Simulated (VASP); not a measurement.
MgO: single point with revPBE+D3(BJ)

MgO, a slab with vacuum:

```
Mg O
1.0
     3.29452    0.00000    0.00000
    -1.64726    2.85314    0.00000
     0.00000    0.00000   17.50000
Mg O
1 1
Direct
  0.33333 0.66667 0.25714
  0.66667 0.33333 0.25714
```

| Item | Value |
| --- | --- |
| Program | VASP 6.6.1 |
| Task | single point |
| Functional | revPBE |
| Dispersion | D3(BJ) |
| Potentials or basis | VASP PAW PBE potentials, release 64 (Mg, O) |
| Cutoff | 520 eV |
| k mesh | 9 × 9 × 1 |
| Occupations | gaussian, width 0.05 eV |
| Spin | no spin polarisation |
| Dipole correction | yes |
| Further INCAR settings | ALGO = Normal; EDIFF = 1e-06; NBANDS = 11; NELMDL = -8 |

| Quantity | Value |
| --- | --- |
| Band gap on the k mesh | 3.44 eV, indirect (least direct gap 3.76 eV) |
| Dispersion energy per atom | -0.166 eV |

Levels at points of the mesh, in eV from the valence-band top:
```csv
k point,band 1,band 2,band 3,band 4,band 5,band 6,band 7,band 8,band 9
"(0.00, 0.00, 0.00)",-15.41,-0.94,-0.32,-0.32,3.44,4.91,5.42,6.57,6.63
```

Wall time 64 s on 1 thread of Intel(R) Xeon(R) Platinum 8488C (Sapphire Rapids), on a shared host, peak memory 0.31 GiB.
